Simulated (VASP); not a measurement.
A run of VASP 6.6.1 is set up as follows.

The input INCAR:

```
ALGO = Normal
EDIFF = 1E-7
EDIFFG = -0.01
ENCUT = 600
GGA = PE
GGA_COMPAT = F
IBRION = 2
ISIF = 3
ISMEAR = 0
LASPH = T
LCHARG = F
LREAL = F
LWAVE = F
NELM = 120
NELMIN = 4
NSW = 100
PREC = Accurate
SIGMA = 0.1
```

KPOINTS

```
k-points
0
Gamma
  12 12 12
```

POSCAR

```
C4N
1.0
   -2.1189282603      2.1189282603      2.1189282603
    2.1189282603     -2.1189282603      2.1189282603
    2.1189282603      2.1189282603     -2.1189282603
C N
4 1
Direct
    0.0000000000      0.6042798673      0.0000000000
    0.3957201327      0.3957201327      0.3957201327
    0.0000000000      0.0000000000      0.6042798673
    0.6042798673      0.0000000000      0.0000000000
    0.0000000000      0.0000000000      0.0000000000
```

Potentials or basis: VASP PAW PBE potentials, release 64 (C, N).

Command:

```bash
$ cat potpaw_PBE.64/C/POTCAR potpaw_PBE.64/N/POTCAR > POTCAR
$ mpirun -np 1 vasp_std > vasp.out
```

(1) Estimate the space group after relaxing (to 0.1 Å).

(2) What does it give for the relaxed cell?

(3) Estimate the relaxed volume.

(4) Predict the band gap on the k mesh.

## Answers

(1) I-43m (No. 217).

(2) a = 3.664 Å, b = 3.664 Å, c = 3.664 Å, α = 109.47°, β = 109.47°, γ = 109.47°.

(3) 7.57 Å³/atom.

(4) zero (an odd number of electrons rules out a gap without spin polarisation).

Caveat: this functional lacks dispersion, which holds the molecules together, so the pressure and a relaxed volume are unreliable; an odd number of electrons without spin polarisation forces a metal; a magnetic or distorted state may lie lower.

Timing: the PBE cell relaxation behind this (5 atoms in its input) took 2.2 min on one MPI rank of Intel Xeon (Emerald Rapids). The host was shared with other jobs, which can slow a run.
